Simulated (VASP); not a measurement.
# Bi2Se3 in VASP: single point with PBE+D3(BJ)

Aim: the single point of Bi2Se3 with PBE+D3(BJ).

All numbers are computed with VASP 6.6.1; they aren't measurements. Logs are shortened: lines on timing, memory, paths and dates and some standing lists are left out, and cuts for length are marked.

### 1 The cell of the first run

The cell holds a slab with vacuum, 5 atoms: a = 4.183 Å, b = 4.183 Å, c = 28.680 Å, α = 90.00°, β = 90.00°, γ = 120.00°.

### 2 Single point, PBE+D3(BJ)

Contents of INCAR:

```
PREC     = Accurate       # precision mode
ENCUT    = 400            # plane-wave cutoff, eV
EDIFF    = 1E-6           # SCF threshold, eV
ISMEAR   = 0              # smearing method
SIGMA    = 0.04           # smearing width, eV
LREAL    = F              # projectors in reciprocal space
LASPH    = T              # aspherical terms in the spheres
NELM     = 120            # most SCF steps
ALGO     = Normal         # electronic algorithm
ISIF     = 2              # what is computed and relaxed
LWAVE    = F              # write WAVECAR
LCHARG   = T              # write CHGCAR
LDIPOL   = T            
IDIPOL   = 3            
DIPOL    = 0.5 0.5 0.614
GGA      = PE             # functional
IVDW     = 12             # dispersion correction
LELF     = T              # ELF
LVHAR    = T            
LVACPOTAV= T            
NBANDS   = 32             # bands
GGA_COMPAT= F            
NELMDL   = -8
```

Contents of KPOINTS:

```
regular mesh
0
Gamma
  12 12 1
```

Contents of POSCAR:

```
Bi2Se3
1.0
    4.1834434319      0.0000000000      0.0000000000
   -2.0917217159      3.6229682874      0.0000000000
    0.0000000000      0.0000000000     28.6800000000
Se Bi
3 2
Direct
    0.0000000000      0.0000000000      0.4936031204
    0.3333333333      0.6666666667      0.6142012925
    0.6666666667      0.3333333333      0.7349601062
    0.6666666667      0.3333333333      0.5475524531
    0.0000000000      0.0000000000      0.6809242586
```

Potentials or basis: VASP PAW PBE potentials, release 64 (Se, Bi_d).

Started as:

```console
$ cat potpaw_PBE.64/Se/POTCAR potpaw_PBE.64/Bi_d/POTCAR > POTCAR
$ mpirun -np 1 vasp_std > vasp.out
```

OUTCAR:

```text
PREC = Accurate
   ENCUT = 400
   EDIFF = 1E-6
   ISMEAR = 0
   LREAL = F
   LASPH = T
   NELM = 120
   ISIF = 2
   GGA = PE
   IVDW = 12
   NELMDL = -8
 IVDW          = 12

 ion  position               nearest neighbor table
   1  0.000  0.000  0.494-   4 2.87   4 2.87   4 2.87
   2  0.333  0.667  0.614-   4 3.08   4 3.08   4 3.08   5 3.08   5 3.08   5 3.08
   3  0.667  0.333  0.735-   5 2.87   5 2.87   5 2.87
   4  0.667  0.333  0.548-   1 2.87   1 2.87   1 2.87   2 3.08   2 3.08   2 3.08
   5  0.000  0.000  0.681-   3 2.87   3 2.87   3 2.87   2 3.08   2 3.08   2 3.08

  LATTYP: Found a hexagonal cell.
 ALAT       =     4.1834434319
 C/A-ratio  =     6.8555964642

  Lattice vectors:

 A1 = (   4.1834434319,   0.0000000000,   0.0000000000)
 A2 = (  -2.0917217159,   3.6229682874,   0.0000000000)
 A3 = (   0.0000000000,   0.0000000000,  28.6800000000)

Analysis of symmetry for initial positions (statically):
=====================================================================
 Subroutine PRICEL returns:
 Original cell was already a primitive cell.

 Routine SETGRP: Setting up the symmetry group for a
 hexagonal supercell.

 Subroutine GETGRP returns: Found  6 space group operations
 (whereof  6 operations were pure point group operations)
 out of a pool of 24 trial point group operations.

The static configuration has the point symmetry C_3v.

Analysis of symmetry for dynamics (positions and initial velocities):
=====================================================================
 Subroutine PRICEL returns:
 Original cell was already a primitive cell.

 Routine SETGRP: Setting up the symmetry group for a
 hexagonal supercell.

 Subroutine GETGRP returns: Found  6 space group operations
 (whereof  6 operations were pure point group operations)
 out of a pool of 24 trial point group operations.

The dynamic configuration has the point symmetry C_3v.

 Subroutine INISYM returns: Found  6 space group operations
 (whereof  6 operations are pure point group operations),
 and found     1 'primitive' translations

----------------------------------------------------------------------------------------

                                     Primitive cell

  volume of cell :     434.6879

  direct lattice vectors                    reciprocal lattice vectors
     4.183443432  0.000000000  0.000000000     0.239037534  0.138008384  0.000000000
    -2.091721716  3.622968287  0.000000000     0.000000000  0.276016769  0.000000000
     0.000000000  0.000000000 28.680000000     0.000000000  0.000000000  0.034867503

  length of vectors
     4.183443432  4.183443432 28.680000000     0.276016769  0.276016769  0.034867503

  position of ions in fractional coordinates (direct lattice)
     0.000000000  0.000000000  0.493603120
     0.333333333  0.666666667  0.614201292
     0.666666667  0.333333333  0.734960106
     0.666666667  0.333333333  0.547552453
     0.000000000  0.000000000  0.680924259

  ion indices of the primitive-cell ions
   primitive index   ion index
                 1           1
                 2           2
                 3           3
                 4           4
                 5           5

----------------------------------------------------------------------------------------

 KPOINTS: regular mesh

Automatic generation of k-mesh.
 Grid dimensions read from file:
 generate k-points for:   12   12    1

 Generating k-lattice:

  Cartesian coordinates                     Fractional coordinates (reciprocal lattice)
     0.019919794  0.011500699  0.000000000     0.083333333 -0.000000000  0.000000000
     0.000000000  0.023001397  0.000000000     0.000000000  0.083333333  0.000000000
     0.000000000  0.000000000  0.034867503     0.000000000  0.000000000  1.000000000

  Length of vectors
     0.023001397  0.023001397  0.034867503

  Shift w.r.t. Gamma in fractional coordinates (k-lattice)
     0.000000000  0.000000000  0.000000000

 Subroutine IBZKPT returns following result:
 ===========================================

 Found     19 irreducible k-points:

 Following reciprocal coordinates:
            Coordinates               Weight
  0.000000  0.000000  0.000000      1.000000
  0.083333 -0.000000  0.000000      6.000000
  0.166667 -0.000000  0.000000      6.000000
  0.250000 -0.000000  0.000000      6.000000
  0.333333  0.000000  0.000000      6.000000
  0.416667 -0.000000  0.000000      6.000000
[... 11 lines left out ...]
  0.333333  0.250000  0.000000     12.000000
  0.333333  0.333333  0.000000      2.000000
   k-points           NKPTS =     19   k-points in BZ     NKDIM =     19   number of bands    NBANDS=     32
   number of dos      NEDOS =    301   number of ions     NIONS =      5
   total plane-waves  NPLWV = 150528
   dimension x,y,z NGX =    28 NGY =   28 NGZ =  192
   dimension x,y,z NGXF=    56 NGYF=   56 NGZF=  384
   ions per type =               3   2
   NGX,Y,Z   is equivalent  to a cutoff of  11.13, 11.13, 11.13 a.u.
   NGXF,Y,Z  is equivalent  to a cutoff of  22.25, 22.25, 22.26 a.u.
 SYSTEM =  unknown system
   PREC   = accura    normal or accurate (medium, high low for compatibility)
   ISTART =      0    job   : 0-new  1-cont  2-samecut
   ICHARG =      2    charge: 1-file 2-atom 10-const
   ISPIN  =      1    spin polarized calculation?
   LNONCOLLINEAR =      F non collinear calculations
   LSORBIT =      F    spin-orbit coupling
   LASPH  =      T    aspherical Exc in radial PAW
   ENCUT  =  400.0 eV  29.40 Ry    5.42 a.u.   6.82  6.82 46.77*2*pi/ulx,y,z
   NELM   =    120;   NELMIN=  2; NELMDL= -8     # of ELM steps
   EDIFF  = 0.1E-05   stopping-criterion for ELM
   LREAL  =      F    real-space projection
   EDIFFG = 0.1E-04   stopping-criterion for IOM
   NSW    =      0    number of steps for IOM
   IBRION =     -1    ionic relax: 0-MD 1-quasi-New 2-CG
   NFREE  =      0    steps in history (QN), initial steepest desc. (CG)
   ISIF   =      2    stress and relaxation
   ISYM   =      2    0-nonsym 1-usesym 2-fastsym
   POTIM  = 0.5000    time-step for ionic-motion
   TEBEG  =    0.0;   TEEND  =   0.0 temperature during run
   PSTRESS=    0.0 pullay stress
   NELECT =      48.0000    total number of electrons
   NUPDOWN=      -1.0000    fix difference up-down
   EMIN   =  10.00;   EMAX   =-10.00  energy-range for DOS
   EFERMI =   0.00;   METHOD = LEGACY
   ISMEAR =     0;   SIGMA  =   0.04  broadening in eV -4-tet -1-fermi 0-gaus
   EFERMI_NEDOS =   21; number of points for ismear=-14 and -15
   IALGO  =     38    algorithm
   IMIX   =      4    mixing-type and parameters
     AMIX     =   0.40;   BMIX     =  1.00
     AMIX_MAG =   1.60;   BMIX_MAG =  1.00
  volume/ion in A,a.u.               =      86.94       586.68
  Fermi-wavevector in a.u.,A,eV,Ry     =   0.785409  1.484208  8.392996  0.616868
  Thomas-Fermi vector in A             =   1.889739
   LORBIT       =      0    0 simple, 1 ext, 2 COOP (PROOUT), +10 PAW based schemes
   GGA     = PE    functional components
   LHFCALC =     F    Hartree Fock is set to
   AEXX    =    0.0000 exact exchange contribution
   IVDW    =    12    specifies the selected vdW correction
   LEPSILON=     F    determine dielectric tensor
   LRPA    =     F    only Hartree local field effects (RPA)
 non-spin polarized calculation
 Gauss-broadening in eV      SIGMA  =   0.04
  energy-cutoff  :      400.00
  volume of cell :      434.69
 maximum number of plane-waves:      7930
 NGX is ok and might be reduce to    28
   NGX = 13   NGY = 13   NGZ = 93

 dipolmoment           0.000000      0.000000      0.000810 electrons x Angstroem

 number of electron      47.9999995 magnetization

 dipolmoment           0.000000      0.000000     -0.000049 electrons x Angstroem

 Free energy of the ion-electron system (eV)
  ---------------------------------------------------
  ext. energy  EPLUGINS =         0.00000000
  ---------------------------------------------------
  free energy    TOTEN  =       -20.21400784 eV

  energy without entropy =      -20.21400784  energy(sigma->0) =      -20.21400784

 E-fermi :  -2.3548     XC(G=0):  -3.5927

 val. band max:       -2.6280418394   @ k =   0.1667   0.0833   0.0000
 cond. band min:      -1.8281565361   @ k =   0.0000   0.0000   0.0000
 fundamental gap:      0.7998853033
 Fermi energy:        -2.3548209584

 k-point     1 :       0.0000    0.0000    0.0000
  band No.  band energies     occupation
      1     -25.1732      2.00000
      2     -25.1732      2.00000
      3     -25.1706      2.00000
      4     -25.1706      2.00000
      5     -25.1692      2.00000
      6     -25.1664      2.00000
[... 24 lines left out ...]
     31       2.8746      0.00000
     32       2.9199      0.00000

 k-point     2 :       0.0833   -0.0000    0.0000
  band No.  band energies     occupation
      1     -25.1741      2.00000
      2     -25.1717      2.00000
      3     -25.1714      2.00000
      4     -25.1691      2.00000
      5     -25.1682      2.00000
      6     -25.1655      2.00000
[... 24 lines left out ...]
     31       2.9757      0.00000
     32       2.9890      0.00000

 k-point     3 :       0.1667   -0.0000    0.0000
  band No.  band energies     occupation
      1     -25.1768      2.00000
      2     -25.1738      2.00000
      3     -25.1678      2.00000
      4     -25.1657      2.00000
      5     -25.1651      2.00000
      6     -25.1632      2.00000
[... 24 lines left out ...]
     31       3.0901      0.00000
     32       3.2104      0.00000

 k-point     4 :       0.2500   -0.0000    0.0000
  band No.  band energies     occupation
      1     -25.1812      2.00000
      2     -25.1775      2.00000
      3     -25.1661      2.00000
      4     -25.1639      2.00000
      5     -25.1613      2.00000
      6     -25.1613      2.00000
[... 479 lines left out ...]
     31       3.7010      0.00000
     32       3.7644      0.00000

 k-point    18 :       0.3333    0.2500    0.0000
  band No.  band energies     occupation
      1     -25.1813      2.00000
      2     -25.1784      2.00000
      3     -25.1714      2.00000
      4     -25.1638      2.00000
      5     -25.1625      2.00000
      6     -25.1593      2.00000
[... 24 lines left out ...]
     31       3.6003      0.00000
     32       4.6904      0.00000

 k-point    19 :       0.3333    0.3333    0.0000
  band No.  band energies     occupation
      1     -25.1783      2.00000
      2     -25.1766      2.00000
      3     -25.1751      2.00000
      4     -25.1648      2.00000
      5     -25.1583      2.00000
      6     -25.1571      2.00000
[... 24 lines left out ...]
     31       4.5846      0.00000
     32       4.5870      0.00000

------------------------ aborting loop because EDIFF is reached ----------------------------------------

 Edisp (eV)   -1.56318

 E8    (eV) :    -0.7370

  FORCE on cell =-STRESS in cart. coord.  units (eV):
  Direction    XX          YY          ZZ          XY          YZ          ZX
  --------------------------------------------------------------------------------------
  -------------------------------------------------------------------------------------
  Total      -1.08286    -1.08286     0.03651    -0.00000     0.00000     0.00000
  in kB      -3.99123    -3.99123     0.13457    -0.00000     0.00000     0.00000
  external pressure =       -2.62 kB  Pullay stress =        0.00 kB

 VOLUME and BASIS-vectors are now :
 -----------------------------------------------------------------------------
  energy-cutoff  :      400.00
  volume of cell :      434.69
      direct lattice vectors                 reciprocal lattice vectors
     4.183443432  0.000000000  0.000000000     0.239037534  0.138008384  0.000000000
    -2.091721716  3.622968287  0.000000000     0.000000000  0.276016769  0.000000000
     0.000000000  0.000000000 28.680000000     0.000000000  0.000000000  0.034867503

 POSITION                                       TOTAL-FORCE (eV/Angst)
 -----------------------------------------------------------------------------------
      0.00000      0.00000     14.15654         0.000000      0.000000     -0.026855
     -0.00000      2.41531     17.61529        -0.000000      0.000000      0.008292
      2.09172      1.20766     21.07866         0.000000      0.000000      0.010962
      2.09172      1.20766     15.70380        -0.000000      0.000000      0.011806
      0.00000      0.00000     19.52891         0.000000     -0.000000     -0.004204
 -----------------------------------------------------------------------------------
    total drift:                                0.000000     -0.000000      0.000200

  FREE ENERGIE OF THE ION-ELECTRON SYSTEM (eV)
  ---------------------------------------------------
  free  energy   TOTEN  =       -21.7771836072 eV

  energy  without entropy=      -21.7771836072  energy(sigma->0) =      -21.77718361

 vacuum level on the upper side and lower side of the slab         3.380         3.381
```

Run time: 4.4 min. Hardware: 1 thread of Intel Xeon (Emerald Rapids), shared host; peak memory 0.48 GiB.

Results:

```yaml
Free_energy: -21.7772 eV
Largest_force: 0.027 eV/Å
Band_gap_on_the_k_mesh: 0.80 eV (least direct gap 1.23 eV)
Dispersion_energy_per_atom: -0.313 eV
```

Forces on the atoms (eV/Å):
```
Se   0.000  0.000 -0.027
Se   0.000  0.000  0.008
Se   0.000  0.000  0.011
Bi   0.000  0.000  0.012
Bi   0.000  0.000 -0.004
```

Caveat: spin-orbit coupling is left out, which moves the levels of the heavy elements.
